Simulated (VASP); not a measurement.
A run of VASP 6.6.1 is set up as follows.

Contents of INCAR:

```
SYSTEM = ZrO2
  PREC = Accurate
  ENCUT = 600
  EDIFF = 1E-6
  ISMEAR = 0
  SIGMA = 0.012
  LREAL = .False.
  LASPH = .True.
  NELM = 120
  ALGO = Normal
  ISIF = 2
  LWAVE = .False.
  LCHARG = .False.
  GGA = PE
  NBANDS = 60
  GGA_COMPAT = .False.
```

KPOINTS

```
Automatic mesh
0
Gamma
  5 5 5
  0 0 0
```

POSCAR

```
ZrO2
1.0
    5.2600000000      0.0000000000      0.0000000000
    0.0000000000      5.0680000000      0.0000000000
    0.0000000000      0.0000000000      5.0770000000
Zr O
4 8
Direct
    0.5300000000      0.7330000000      0.2500000000
    0.4700000000      0.2670000000      0.7500000000
    0.0300000000      0.2670000000      0.2500000000
    0.9700000000      0.7330000000      0.7500000000
    0.7290000000      0.4630000000      0.5000000000
    0.2710000000      0.5370000000      0.0000000000
    0.2290000000      0.5370000000      0.5000000000
    0.7710000000      0.4630000000      0.0000000000
    0.8610000000      0.9320000000      0.3940000000
    0.1390000000      0.0680000000      0.8940000000
    0.3610000000      0.0680000000      0.3940000000
    0.6390000000      0.9320000000      0.8940000000
```

Potentials or basis: VASP PAW PBE potentials, release 64 (Zr_sv, O).

Launch:

```bash
$ cat potpaw_PBE.64/Zr_sv/POTCAR potpaw_PBE.64/O/POTCAR > POTCAR
$ mpirun -np 1 vasp_std > vasp.out
```

(1) What does it give for the pressure?

(2) Estimate the band gap on the k mesh.

Answers

(1) 6.3 GPa.

(2) 3.88 eV (least direct gap 4.07 eV).

Caveat: the cell stands under pressure; an odd mesh through Γ misses points on the zone boundary, where band edges can lie.

Time and hardware: the PBE single point behind this (12 atoms in its input) needed 8.2 min of wall time on one MPI rank of AMD EPYC 7R13. The host was shared, so the time is rough.
